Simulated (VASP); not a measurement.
## SiO2: single point with PBE+D3(BJ)

SiO2:

```xyz
18
Lattice="0.0000 0.0000 5.3266 0.0000 -8.6299 0.0000 7.3085 4.3149 -2.6633" Properties=species:S:1:pos:R:3 pbc="T T T"
Si    7.2184    4.3561    1.3343
Si    2.2864   -4.3685    1.3641
Si    4.9399    0.0903   -1.3149
Si   -0.0136   -0.0995    1.3509
Si    2.4477   -4.4786    4.0592
Si    5.0182    0.0171    1.3334
O     1.6797   -5.0868    2.7492
O     4.1693   -0.6638   -0.1698
O     6.2487    3.8087    2.6466
O     0.5151   -0.8512    2.6871
O     3.1271   -5.0954    0.0186
O     6.0702   -0.4350    2.9802
O     1.7043   -3.4312   -0.4827
O     4.0566    0.5610    2.5340
O     6.7994   -3.4608    0.0637
O     0.5598   -7.9972    0.0427
O     3.2655   -3.6016    2.5852
O     5.7059    0.6590    0.0842
```

This cell differs from its parent crystal: dynamics (nvt nose hoover) at 2600 K, volume x 1.1, from the last frame before.

```yaml
Program: VASP 6.6.1
Task: single point
Functional: PBE
Dispersion: D3(BJ)
Potentials_or_basis: VASP PAW PBE potentials, release 64 (Si, O)
Cutoff: 520 eV
k_mesh: 2 × 2 × 2, shifted
Occupations: fermi-dirac, width 0.2241 eV
Spin: no spin polarisation
```

| Property | Result |
| --- | --- |
| Pressure | 0.5 GPa |
| Largest force | 9.321 eV/Å |
| Band gap on the k mesh | 2.06 eV, indirect (the least direct gap lies 3.3 meV higher) |
| Dispersion energy per atom | -0.087 eV |

Forces in eV/Å, atoms in the order of the input:
```
Si  -0.831 -1.930  1.797
Si   2.726  1.701  0.215
Si   0.774 -0.080 -1.574
Si  -2.821  1.149  0.192
Si   2.069  1.090 -6.434
Si  -0.722 -1.683  1.387
O   -3.259 -3.703 -1.579
O   -4.639 -4.030  2.746
O   -3.823 -4.276  0.463
O    3.861 -6.546  0.240
O    1.794 -3.287  3.087
O    0.848 -0.823 -2.844
O   -3.968  4.050  5.400
O   -1.581  1.037  1.182
O   -4.310  6.686 -2.497
O    7.997  4.783 -0.187
O    0.540  0.332 -0.725
O    5.344  5.529 -0.869
```

Stress tensor (GPa, compression positive):
```
 12.85   1.64  -3.34
  1.64  13.90   0.25
 -3.34   0.25 -25.33
```

Levels at points of the mesh, in eV from the valence-band top:
```tsv
k point	band 45	band 46	band 47	band 48	band 49	band 50	band 51	band 52
(0.25, 0.25, 0.25)	-0.46	-0.40	-0.20	-0.01	2.16	2.62	3.30	4.72
```

Wall time 4 min on 1 thread of Intel(R) Xeon(R) Platinum 8259CL CPU @ 2.50GHz (Skylake/Cascade Lake), on a shared host, peak memory 0.44 GiB.

Caveat: the k points lie up to 0.63 Å⁻¹ apart; forces of over 1 eV/Å act on the atoms, so gaps and moduli don't describe the material at rest. A k mesh can miss the band edges.
